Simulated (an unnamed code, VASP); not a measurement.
# One calculation of TePt, two programs

```xyz
4
Lattice="4.2231 0.0000 0.0000 -2.1116 3.6574 0.0000 0.1108 0.0000 5.5416" Properties=species:S:1:pos:R:3 pbc="T T T"
Te    0.0277    2.4382    1.3854
Te    2.1947    1.2191    4.1562
Pt    0.0000    0.0000    0.0000
Pt    0.0554    0.0000    2.7708
```

Change from the starting cell: shear of c along a, cell held, atoms relaxed: +2.0 %.

Alike in both runs: functional PBEsol; k mesh 12 × 12 × 10; occupations gaussian, width 0.1 eV; no spin polarisation.

The unnamed code relaxed the structure, and its values are those at the end. VASP's run is a single point on that final structure, the one shown.

```csv
,VASP,unnamed code
version,VASP 6.6.1,unnamed code
potentials or method,"VASP PAW PBE potentials, release 64 (Te, Pt), cutoff 520 eV","scalar-relativistic, plane waves, PAW"
valence electrons in the cell,32,68
```

|  | VASP | unnamed code | unnamed code less VASP |
| --- | --- | --- | --- |
| gap on the k mesh at the Fermi level (eV) | none | none | - |
| pressure (GPa) | -0.1 | 0.1 | +0.14 |

VASP's potentials were made for PBE, not for PBEsol. A gap of «none» marks a metal or a gap that the smearing closes. With one functional, cell and mesh, what is left measures potentials, basis and numerics. VASP's potentials hold 32 valence electrons a cell and the unnamed code's 68, so a difference there can come from the potentials and not from the codes. The unnamed code's warnings: stress scf threshold loose.

Neither program's run includes spin-orbit coupling.

Cost of the runs:

|  | unnamed code | VASP |
| --- | --- | --- |
| wall time | 96 s | not given |
| run on | 1 thread | 1 core |
| processor | Arm Neoverse V2 | AMD EPYC 7R13 |
| launch command | `dft run input.yaml --threads 1 --pin off --max-ram 2560MiB --backend cpu --events-out ev --progress --plain --runs-dir out` | `mpirun -np 1 vasp_std > vasp.out` |

Each run was timed once on a shared host, so it is rough. The unnamed code's time covers its whole relaxation, of 2 steps. The unnamed code was a development build.
